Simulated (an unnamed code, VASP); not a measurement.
# One calculation of Si, two programs

```
Si
1.0
    -3.36579    3.36579    3.28369
     3.36579   -3.36579    3.28369
     3.36579    3.36579   -3.28369
Si
8
Direct
  0.20448 0.20448 0.20448
  0.50000 0.00000 0.29552
  0.29552 0.50000 0.00000
  0.00000 0.29552 0.50000
  0.79552 0.79552 0.79552
  0.50000 0.00000 0.70448
  0.70448 0.50000 0.00000
  0.00000 0.70448 0.50000
```

Change from the starting cell: strain +0.0250 x Voigt [1, 1, 0, 0, 0, 0], atoms carried along.

Alike in both runs: task single point; functional LDA; k mesh 8 × 8 × 8; occupations gaussian, width 0.15 eV; no spin polarisation.

```csv
,VASP,unnamed code
version,VASP 6.6.1,unnamed code
potentials or method,"VASP PAW LDA potentials, release 64 (Si)","scalar-relativistic, plane waves, PAW"
plane-wave cutoff (eV),520,420
valence electrons in the cell,32,32
```

|  | VASP | unnamed code | unnamed code less VASP |
| --- | --- | --- | --- |
| gap on the k mesh at the Fermi level (eV) | none | none | - |
| pressure (GPa) | -4.6 | -4.6 | -0.03 |
| traceless stress, the component that is largest in VASP (GPa) | 2.27 | 2.26 | -0.007 |
| rms of the force components (eV/Å) | 0.134 | 0.137 | +0.0029 |

LDA's correlation is that of Perdew and Zunger in VASP and of Perdew and Wang (1992) in the unnamed code. Atom by atom the forces differ by 0.004 eV/Å (rms over components). A gap of «none» marks a metal or a gap that the smearing closes.

Time and hardware:

- unnamed code: 11 s of wall time on 2 threads of an AMD EPYC 7R43 (Zen 3), started by `dft run input.yaml --threads 2 --pin off --max-ram 5120MiB --backend cpu --events-out ev --progress --plain --runs-dir out`.

Each run was timed once on a shared host, so it is rough. A time includes anything else that the run computed. The unnamed code was a development build.
